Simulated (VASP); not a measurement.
A run of VASP 6.6.1 is set up as follows.

INCAR

```
PREC     = Accurate       # precision mode
ENCUT    = 520            # plane-wave cutoff, eV
EDIFF    = 1E-6           # SCF threshold, eV
ISMEAR   = 0              # smearing method
SIGMA    = 0.05           # smearing width, eV
LREAL    = F              # projectors in reciprocal space
LASPH    = T              # aspherical terms in the spheres
NELM     = 150            # most SCF steps
ALGO     = Normal         # electronic algorithm
ISIF     = 2              # what is computed and relaxed
LWAVE    = F              # write WAVECAR
LCHARG   = F              # write CHGCAR
ISPIN    = 2              # spin polarisation
MAGMOM   = 2.21 2.21 -0.11 -0.11 -0.12 -0.12 # initial moments
LORBIT   = 11             # projections on sites
NUPDOWN  = 4.5            # fixed moment
LMAXMIX  = 4              # l up to which the mixer works
LDAU     = T              # DFT+U
LDAUTYPE = 2            
LDAUL    = 2 -1 -1        # shell
LDAUU    = 4 0 0          # U, eV
LDAUJ    = 0 0 0        
LDAUPRINT= 1            
GGA      = CA             # functional
NBANDS   = 38             # bands
```

Contents of KPOINTS:

```
Automatic mesh
0
Gamma
  6 5 3
```

POSCAR

```
CrBrO
1.0
    3.2319999400      0.0000000000      0.0000000000
    0.0000000000      3.8629999300      0.0000000000
    0.0000000000      0.0000000000      8.3599998500
Cr Br O
2 2 2
Direct
    0.5000000000      0.5000000000      0.1020000000
    0.0000000000      0.0000000000      0.8980000000
    0.0000000000      0.5000000000      0.3200000000
    0.5000000000      0.0000000000      0.6800000000
    0.0000000000      0.5000000000      0.9650000000
    0.5000000000      0.0000000000      0.0350000000
```

Potentials or basis: VASP PAW LDA potentials, release 64 (Cr_pv, Br, O).

The run is started by

```console
$ cat potpaw_LDA.64/Cr_pv/POTCAR potpaw_LDA.64/Br/POTCAR potpaw_LDA.64/O/POTCAR > POTCAR
$ mpirun -np 1 vasp_std > vasp.out
```

Problem. Estimate the largest force.

Solution. 0.662 eV/Å.

Problem. What does it give for the pressure?

Solution. -1.0 GPa.

Eigenvalues of the final occupation matrices:
| site | spin | trace | eigenvalues |
| --- | --- | --- | --- |
| site 1 d | 1 | 3.19 | 0.29 0.32 0.71 0.93 0.94 |
| site 1 d | 2 | 0.91 | 0.05 0.06 0.20 0.22 0.37 |
| site 2 d | 1 | 3.19 | 0.29 0.32 0.71 0.93 0.94 |
| site 2 d | 2 | 0.91 | 0.05 0.06 0.20 0.22 0.37 |

Caveat: the stress differs along the axes, from -6 to 2 GPa; the total moment is fixed, so each spin has its own Fermi level and the state may be an excited one.

The LDA+U single point behind this (6 atoms in its input) needed 2.3 min (wall time) on one MPI rank of Intel Xeon (Emerald Rapids). The host was shared with other jobs.
